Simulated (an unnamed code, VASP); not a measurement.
One calculation of C, two programs

The input INCAR:

```
SYSTEM = C
PREC = Accurate ; ENCUT = 600
EDIFF = 1E-6 ; ISMEAR = -1
SIGMA = 0.05 ; LREAL = .FALSE.
LASPH = .TRUE. ; NELM = 60
ALGO = Normal ; ISIF = 3
LWAVE = .FALSE. ; LCHARG = .FALSE.
GGA = CA ; IBRION = 2
NSW = 80 ; EDIFFG = -0.01
```

Contents of KPOINTS:

```
regular mesh
0
G
  8 8 4
  0 0 0
```

Contents of POSCAR:

```
C
1.0
    2.5199982604      0.0000000000      0.0000000000
   -1.2599991302      2.1823825110      0.0000000000
    0.0000000000      0.0000000000      4.1200000000
C
4
Direct
    0.3333333333      0.6666666667      0.0625000000
    0.6666666667      0.3333333333      0.5625000000
    0.3333333333      0.6666666667      0.4375000000
    0.6666666667      0.3333333333      0.9375000000
```

Input for the unnamed code:

```yaml
crystal:
  lattice:
    - [2.5199982604, 0.0, 0.0]
    - [-1.2599991302, 2.182382511, 0.0]
    - [0.0, 0.0, 4.12]
  atoms:
    - { symbol: C, position: [0.3333333333, 0.6666666667, 0.0625] }
    - { symbol: C, position: [0.6666666667, 0.3333333333, 0.5625] }
    - { symbol: C, position: [0.3333333333, 0.6666666667, 0.4375] }
    - { symbol: C, position: [0.6666666667, 0.3333333333, 0.9375] }
hamiltonian:
  xc: lda
  pseudopotentials:
    kind: paw
    paw:
      C: "pseudopotentials/C.paw"
basis:
  ecutwfc: 420
  fft_grid_basis: typed
kpoints:
  mp_grid: { grid: [8, 8, 4], shift: [0, 0, 0] }
magnetization:
  spin_polarized: false
scf:
  occupations: { method: fermi_dirac, width: 0.05 }
relax:
  max_steps: 60
  f_tol: 0.01
  cell: {}
output:
  write_density: true
  write_potential: true
  elf: true
  volumetric_format: npy
```

Alike in both runs: task relaxation of cell and atoms; functional LDA; k mesh 8 × 8 × 4; occupations fermi-dirac, width 0.05 eV; no spin polarisation.

```csv
,VASP,unnamed code
version,VASP 6.6.1,unnamed code
potentials or method,"VASP PAW LDA potentials, release 64 (C), cutoff 600 eV","plane waves (420 eV) with PAW, scalar-relativistic"
valence electrons in the cell,16,16
```

|  | VASP | unnamed code | unnamed code less VASP |
| --- | --- | --- | --- |
| gap on the k mesh at the Fermi level, each at its own relaxed structure (eV) | 3.40 | 3.41 | +0.010 |
| relaxed volume (Å³/atom) | 5.53 | 5.52 | -0.007 |
| relaxed cell length with the largest relative difference (Å) | 4.138 | 4.136 | -0.0019 |

LDA's correlation is that of Perdew and Zunger in VASP and of Perdew and Wang (1992) in the unnamed code.
